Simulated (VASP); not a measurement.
# InSb in VASP: further runs

InSb is run at these levels: PBE+D3(BJ); tasks: single point.

Everything below comes from runs of VASP 6.6.1. Logs are shortened: lines on timing, memory, paths and dates and some standing lists are left out, and cuts for length are marked.

### 1 The cell of the first run

The cell holds a slab with vacuum, 2 atoms: a = 4.803 Å, b = 4.803 Å, c = 28.000 Å, α = 90.00°, β = 90.00°, γ = 120.00°.

### 2 Single point, PBE+D3(BJ)

Contents of INCAR:

```
ALGO = Normal
DIPOL = 0.5 0.5 0.500
EDIFF = 1E-6
ENCUT = 400
GGA = PE
GGA_COMPAT = False
IDIPOL = 3
ISIF = 2
ISMEAR = 0
IVDW = 12
LASPH = True
LCHARG = False
LDIPOL = True
LREAL = False
LWAVE = False
NBANDS = 16
NELM = 120
NELMDL = -8
PREC = Accurate
SIGMA = 0.02
```

Contents of KPOINTS:

```
k-points
0
Gamma
  9 9 1
```

Contents of POSCAR:

```
InSb
1.0
    4.8030000000      0.0000000000      0.0000000000
   -2.4015000000      4.1595200144      0.0000000000
    0.0000000000      0.0000000000     28.0000000000
In Sb
1 1
Direct
    0.3333333333      0.6666666667      0.5118571429
    0.6666666667      0.3333333333      0.4881428571
```

Potentials or basis: VASP PAW PBE potentials, release 64 (In_d, Sb).

The run is started by

```sh
cat potpaw_PBE.64/In_d/POTCAR potpaw_PBE.64/Sb/POTCAR > POTCAR
mpirun -np 1 vasp_std > vasp.out
```

OUTCAR:

```text
EDIFF = 1E-6
   ENCUT = 400
   GGA = PE
   ISIF = 2
   ISMEAR = 0
   IVDW = 12
   LASPH = True
   LREAL = False
   NELM = 120
   NELMDL = -8
   PREC = Accurate
 IVDW          = 12

 ion  position               nearest neighbor table
   1  0.333  0.667  0.512-   2 2.85   2 2.85   2 2.85
   2  0.667  0.333  0.488-   1 2.85   1 2.85   1 2.85

  LATTYP: Found a hexagonal cell.
 ALAT       =     4.8030000000
 C/A-ratio  =     5.8296897772

  Lattice vectors:

 A1 = (   4.8030000000,   0.0000000000,   0.0000000000)
 A2 = (  -2.4015000000,   4.1595200144,   0.0000000000)
 A3 = (   0.0000000000,   0.0000000000,  28.0000000000)

Analysis of symmetry for initial positions (statically):
=====================================================================
 Subroutine PRICEL returns:
 Original cell was already a primitive cell.

 Routine SETGRP: Setting up the symmetry group for a
 hexagonal supercell.

 Subroutine GETGRP returns: Found  6 space group operations
 (whereof  6 operations were pure point group operations)
 out of a pool of 24 trial point group operations.

The static configuration has the point symmetry C_3v.

Analysis of symmetry for dynamics (positions and initial velocities):
=====================================================================
 Subroutine PRICEL returns:
 Original cell was already a primitive cell.

 Routine SETGRP: Setting up the symmetry group for a
 hexagonal supercell.

 Subroutine GETGRP returns: Found  6 space group operations
 (whereof  6 operations were pure point group operations)
 out of a pool of 24 trial point group operations.

The dynamic configuration has the point symmetry C_3v.

 Subroutine INISYM returns: Found  6 space group operations
 (whereof  6 operations are pure point group operations),
 and found     1 'primitive' translations

----------------------------------------------------------------------------------------

                                     Primitive cell

  volume of cell :     559.3889

  direct lattice vectors                    reciprocal lattice vectors
     4.803000000  0.000000000  0.000000000     0.208203206  0.120206177  0.000000000
    -2.401500000  4.159520014  0.000000000     0.000000000  0.240412354  0.000000000
     0.000000000  0.000000000 28.000000000     0.000000000  0.000000000  0.035714286

  length of vectors
     4.803000000  4.803000000 28.000000000     0.240412354  0.240412354  0.035714286

  position of ions in fractional coordinates (direct lattice)
     0.333333333  0.666666667  0.511857143
     0.666666667  0.333333333  0.488142857

  ion indices of the primitive-cell ions
   primitive index   ion index
                 1           1
                 2           2

----------------------------------------------------------------------------------------

 KPOINTS: k-points

Automatic generation of k-mesh.
 Grid dimensions read from file:
 generate k-points for:    9    9    1

 Generating k-lattice:

  Cartesian coordinates                     Fractional coordinates (reciprocal lattice)
     0.023133690  0.013356242  0.000000000     0.111111111  0.000000000  0.000000000
     0.000000000  0.026712484  0.000000000     0.000000000  0.111111111  0.000000000
     0.000000000  0.000000000  0.035714286     0.000000000  0.000000000  1.000000000

  Length of vectors
     0.026712484  0.026712484  0.035714286

  Shift w.r.t. Gamma in fractional coordinates (k-lattice)
     0.000000000  0.000000000  0.000000000

 Subroutine IBZKPT returns following result:
 ===========================================

 Found     12 irreducible k-points:

 Following reciprocal coordinates:
            Coordinates               Weight
  0.000000  0.000000  0.000000      1.000000
  0.111111  0.000000  0.000000      6.000000
  0.222222  0.000000  0.000000      6.000000
  0.333333  0.000000  0.000000      6.000000
  0.444444  0.000000  0.000000      6.000000
  0.111111  0.111111  0.000000      6.000000
  0.222222  0.111111  0.000000     12.000000
  0.333333  0.111111  0.000000     12.000000
  0.444444  0.111111  0.000000      6.000000
  0.222222  0.222222  0.000000      6.000000
  0.333333  0.222222  0.000000     12.000000
  0.333333  0.333333  0.000000      2.000000
   k-points           NKPTS =     12   k-points in BZ     NKDIM =     12   number of bands    NBANDS=     16
   number of dos      NEDOS =    301   number of ions     NIONS =      2
   total plane-waves  NPLWV = 196608
   dimension x,y,z NGX =    32 NGY =   32 NGZ =  192
   dimension x,y,z NGXF=    64 NGYF=   64 NGZF=  384
   ions per type =               1   1
   NGX,Y,Z   is equivalent  to a cutoff of  11.08, 11.08, 11.40 a.u.
   NGXF,Y,Z  is equivalent  to a cutoff of  22.15, 22.15, 22.80 a.u.
 SYSTEM =  unknown system
   PREC   = accura    normal or accurate (medium, high low for compatibility)
   ISTART =      0    job   : 0-new  1-cont  2-samecut
   ICHARG =      2    charge: 1-file 2-atom 10-const
   ISPIN  =      1    spin polarized calculation?
   LNONCOLLINEAR =      F non collinear calculations
   LSORBIT =      F    spin-orbit coupling
   LASPH  =      T    aspherical Exc in radial PAW
   ENCUT  =  400.0 eV  29.40 Ry    5.42 a.u.   7.83  7.83 45.66*2*pi/ulx,y,z
   NELM   =    120;   NELMIN=  2; NELMDL= -8     # of ELM steps
   EDIFF  = 0.1E-05   stopping-criterion for ELM
   LREAL  =      F    real-space projection
   EDIFFG = 0.1E-04   stopping-criterion for IOM
   NSW    =      0    number of steps for IOM
   IBRION =     -1    ionic relax: 0-MD 1-quasi-New 2-CG
   NFREE  =      0    steps in history (QN), initial steepest desc. (CG)
   ISIF   =      2    stress and relaxation
   ISYM   =      2    0-nonsym 1-usesym 2-fastsym
   POTIM  = 0.5000    time-step for ionic-motion
   TEBEG  =    0.0;   TEEND  =   0.0 temperature during run
   PSTRESS=    0.0 pullay stress
   NELECT =      18.0000    total number of electrons
   NUPDOWN=      -1.0000    fix difference up-down
   EMIN   =  10.00;   EMAX   =-10.00  energy-range for DOS
   EFERMI =   0.00;   METHOD = LEGACY
   ISMEAR =     0;   SIGMA  =   0.02  broadening in eV -4-tet -1-fermi 0-gaus
   EFERMI_NEDOS =   21; number of points for ismear=-14 and -15
   IALGO  =     38    algorithm
   IMIX   =      4    mixing-type and parameters
     AMIX     =   0.40;   BMIX     =  1.00
     AMIX_MAG =   1.60;   BMIX_MAG =  1.00
  volume/ion in A,a.u.               =     279.69      1887.47
  Fermi-wavevector in a.u.,A,eV,Ry     =   0.520708  0.983996  3.689043  0.271137
  Thomas-Fermi vector in A             =   1.538690
   LORBIT       =      0    0 simple, 1 ext, 2 COOP (PROOUT), +10 PAW based schemes
   GGA     = PE    functional components
   LHFCALC =     F    Hartree Fock is set to
   AEXX    =    0.0000 exact exchange contribution
   IVDW    =    12    specifies the selected vdW correction
   LEPSILON=     F    determine dielectric tensor
   LRPA    =     F    only Hartree local field effects (RPA)
 non-spin polarized calculation
 Gauss-broadening in eV      SIGMA  =   0.02
  energy-cutoff  :      400.00
  volume of cell :      559.39
 maximum number of plane-waves:     10196
 NGX is ok and might be reduce to    32
   NGX = 15   NGY = 15   NGZ = 91

 dipolmoment           0.000000      0.000000      0.000001 electrons x Angstroem

 number of electron      18.0000013 magnetization

 dipolmoment           0.000000      0.000000     -0.063662 electrons x Angstroem

 Free energy of the ion-electron system (eV)
  ---------------------------------------------------
  ext. energy  EPLUGINS =         0.00000000
  ---------------------------------------------------
  free energy    TOTEN  =        -6.16097570 eV

  energy without entropy =       -6.16097570  energy(sigma->0) =       -6.16097570

 E-fermi :  -3.5914     XC(G=0):  -1.5519

 val. band max:       -3.6737023896   @ k =   0.3333   0.3333   0.0000
 cond. band min:      -3.5108671504   @ k =   0.0000   0.0000   0.0000
 fundamental gap:      0.1628352393
 Fermi energy:        -3.5913873977

 k-point     1 :       0.0000    0.0000    0.0000
  band No.  band energies     occupation
      1     -17.9708      2.00000
      2     -17.9036      2.00000
      3     -17.9036      2.00000
      4     -17.8397      2.00000
      5     -17.8397      2.00000
      6     -12.8010      2.00000
[... 8 lines left out ...]
     15       1.0880      0.00000
     16       1.3234      0.00000

 k-point     2 :       0.1111    0.0000    0.0000
  band No.  band energies     occupation
      1     -17.9685      2.00000
      2     -17.9056      2.00000
      3     -17.9034      2.00000
      4     -17.8410      2.00000
      5     -17.8375      2.00000
      6     -12.7216      2.00000
[... 8 lines left out ...]
     15       1.1670      0.00000
     16       1.3570      0.00000

 k-point     3 :       0.2222    0.0000    0.0000
  band No.  band energies     occupation
      1     -17.9626      2.00000
      2     -17.9107      2.00000
      3     -17.9030      2.00000
      4     -17.8441      2.00000
      5     -17.8316      2.00000
      6     -12.4968      2.00000
[... 8 lines left out ...]
     15       1.3915      0.00000
     16       1.5956      0.00000

 k-point     4 :       0.3333    0.0000    0.0000
  band No.  band energies     occupation
      1     -17.9555      2.00000
      2     -17.9169      2.00000
      3     -17.9028      2.00000
      4     -17.8476      2.00000
      5     -17.8247      2.00000
      6     -12.1808      2.00000
[... 8 lines left out ...]
     15       2.1831      0.00000
     16       2.1905      0.00000
[... 96 lines left out ...]
 k-point    10 :       0.2222    0.2222    0.0000
  band No.  band energies     occupation
      1     -17.9505      2.00000
      2     -17.9202      2.00000
      3     -17.9036      2.00000
      4     -17.8482      2.00000
      5     -17.8231      2.00000
      6     -12.0173      2.00000
[... 8 lines left out ...]
     15       2.2438      0.00000
     16       2.4673      0.00000

 k-point    11 :       0.3333    0.2222    0.0000
  band No.  band energies     occupation
      1     -17.9442      2.00000
      2     -17.9252      2.00000
      3     -17.9041      2.00000
      4     -17.8495      2.00000
      5     -17.8205      2.00000
      6     -11.7925      2.00000
[... 8 lines left out ...]
     15       2.8742      0.00000
     16       2.9674      0.00000

 k-point    12 :       0.3333    0.3333    0.0000
  band No.  band energies     occupation
      1     -17.9397      2.00000
      2     -17.9287      2.00000
      3     -17.9046      2.00000
      4     -17.8497      2.00000
      5     -17.8201      2.00000
      6     -11.7068      2.00000
[... 8 lines left out ...]
     15       2.6654      0.00000
     16       2.8719      0.00000

------------------------ aborting loop because EDIFF is reached ----------------------------------------

 vacuum level on the upper side and lower side of the slab       (xc-potential included)        -0.288         0.277

 Edisp (eV)   -0.26067

 E8    (eV) :    -0.1330

  FORCE on cell =-STRESS in cart. coord.  units (eV):
  Direction    XX          YY          ZZ          XY          YZ          ZX
  --------------------------------------------------------------------------------------
  -------------------------------------------------------------------------------------
  Total      -1.48278    -1.48278     0.02699     0.00000     0.00000     0.00000
  in kB      -4.24690    -4.24690     0.07730     0.00000     0.00000     0.00000
  external pressure =       -2.81 kB  Pullay stress =        0.00 kB

 VOLUME and BASIS-vectors are now :
 -----------------------------------------------------------------------------
  energy-cutoff  :      400.00
  volume of cell :      559.39
      direct lattice vectors                 reciprocal lattice vectors
     4.803000000  0.000000000  0.000000000     0.208203206  0.120206177  0.000000000
    -2.401500000  4.159520014  0.000000000     0.000000000  0.240412354  0.000000000
     0.000000000  0.000000000 28.000000000     0.000000000  0.000000000  0.035714286

 POSITION                                       TOTAL-FORCE (eV/Angst)
 -----------------------------------------------------------------------------------
     -0.00000      2.77301     14.33200        -0.000000      0.000000      0.068633
      2.40150      1.38651     13.66800         0.000000     -0.000000     -0.068633
 -----------------------------------------------------------------------------------
    total drift:                               -0.000001      0.000001     -0.001270

  FREE ENERGIE OF THE ION-ELECTRON SYSTEM (eV)
  ---------------------------------------------------
  free  energy   TOTEN  =        -6.4216410015 eV

  energy  without entropy=       -6.4216410015  energy(sigma->0) =       -6.42164100

 vacuum level on the upper side and lower side of the slab         0.867         1.444
```

Run time: 2.2 min. Hardware: 1 thread of Intel Xeon 8481C, shared host; peak memory 0.49 GiB.

What came out:

```
Free energy                : -6.4216 eV
Largest force              : 0.069 eV/Å
Band gap on the k mesh     : 0.16 eV (least direct gap 0.40 eV)
Dispersion energy per atom : -0.130 eV
```

Forces in eV/Å, atoms in the order of the input:
```
In   0.000  0.000  0.069
Sb   0.000  0.000 -0.069
```

Caveat: semilocal functionals underestimate gaps, and a narrow one can read as zero; spin-orbit coupling is left out, which moves the levels of the heavy elements.

### 3 Single point, PBE+D3(BJ)

This run uses another cell than the first one.

Contents of INCAR:

```
SYSTEM = InSb
ALGO = Normal
DIPOL = 0.5 0.5 0.500
EDIFF = 1E-6
ENCUT = 400
GGA = PE
GGA_COMPAT = .FALSE.
IDIPOL = 3
ISIF = 2
ISMEAR = 0
IVDW = 12
LASPH = .TRUE.
LCHARG = .FALSE.
LDIPOL = .TRUE.
LREAL = .FALSE.
LWAVE = .FALSE.
NBANDS = 16
NELM = 120
NELMDL = -8
PREC = Accurate
SIGMA = 0.02
```

Contents of KPOINTS:

```
k-points
0
G
  9 9 1
  0 0 0
```

Contents of POSCAR:

```
InSb
1.0
    4.6540000000      0.0000000000      0.0000000000
   -2.3270000000      4.0304822292      0.0000000000
    0.0000000000      0.0000000000     28.0000000000
In Sb
1 1
Direct
    0.3333333333      0.6666666667      0.5148214286
    0.6666666667      0.3333333333      0.4851785714
```

Potentials or basis: VASP PAW PBE potentials, release 64 (In_d, Sb).

The run is started by

```sh
cat potpaw_PBE.64/In_d/POTCAR potpaw_PBE.64/Sb/POTCAR > POTCAR
mpirun -np 1 vasp_std > vasp.out
```

Wall time 1.8 min (1 thread of Intel Xeon 8481C, shared host); peak memory 0.43 GiB.

Results (log left out):

```
Free energy                : -6.4711 eV
Largest force              : 0.144 eV/Å
Band gap on the k mesh     : 0.77 eV
Dispersion energy per atom : -0.140 eV
```

Forces on the atoms (eV/Å):
```
In   0.000  0.000 -0.144
Sb   0.000  0.000  0.144
```

Levels at points of the mesh, in eV from the valence-band top:
```tsv
k point	band 5	band 6	band 7	band 8	band 9	band 10	band 11	band 12	band 13	band 14
(0.00, 0.00, 0.00)	-14.10	-9.29	-2.45	0.00	0.00	0.77	2.67	4.07	4.07	4.35
```

Caveat: semilocal functionals underestimate gaps, and a narrow one can read as zero; spin-orbit coupling is left out, which moves the levels of the heavy elements.

### 4 Single point, PBE+D3(BJ)

This run uses another cell than the first one.

Contents of INCAR:

```
SYSTEM = InSb
ALGO = Normal ; DIPOL = 0.5 0.5 0.500
EDIFF = 1E-6 ; ENCUT = 400
GGA = PE ; GGA_COMPAT = .False.
IDIPOL = 3 ; ISIF = 2
ISMEAR = 0 ; IVDW = 12
LASPH = .True. ; LCHARG = .True.
LDIPOL = .True. ; LELF = .True.
LREAL = .False. ; LVACPOTAV = .True.
LVHAR = .True. ; LWAVE = .False.
NBANDS = 16 ; NELM = 120
NELMDL = -8 ; PREC = Accurate
SIGMA = 0.02
```

Contents of KPOINTS:

```
k-points
0
Gamma
  9 9 1
  0 0 0
```

Contents of POSCAR:

```
InSb
1.0
    4.5790000000      0.0000000000      0.0000000000
   -2.2895000000      3.9655303239      0.0000000000
    0.0000000000      0.0000000000     28.0000000000
In Sb
1 1
Direct
    0.3333333333      0.6666666667      0.5029642857
    0.6666666667      0.3333333333      0.4970357143
```

The run is started by

```sh
cat potpaw_PBE.64/In_d/POTCAR potpaw_PBE.64/Sb/POTCAR > POTCAR
mpirun -np 1 vasp_std > vasp.out
```

Wall time 2.4 min (1 thread of Intel Xeon 8481C, shared host); peak memory 0.43 GiB.

It converged, with:

```
Free energy                : -6.2091 eV
Largest force              : 0.289 eV/Å
Band gap on the k mesh     : zero (bands 9 and 10 overlap by 0.11 eV)
Dispersion energy per atom : -0.148 eV
```

Forces in eV/Å, atoms in the order of the input:
```
In   0.000  0.000  0.289
Sb   0.000  0.000 -0.289
```

Levels at points of the mesh, in eV from the Fermi level:
```tsv
k point	band 7	band 8	band 9	band 10	band 11	band 12
(0.00, 0.00, 0.00)	-1.82	-0.60	-0.60	-0.11	3.66	3.86
```

Caveat: spin-orbit coupling is left out, which moves the levels of the heavy elements.

(Part 1 of 2 ends here.)

The gap in the log of VASP goes by the Fermi energy; the results here count the filled bands.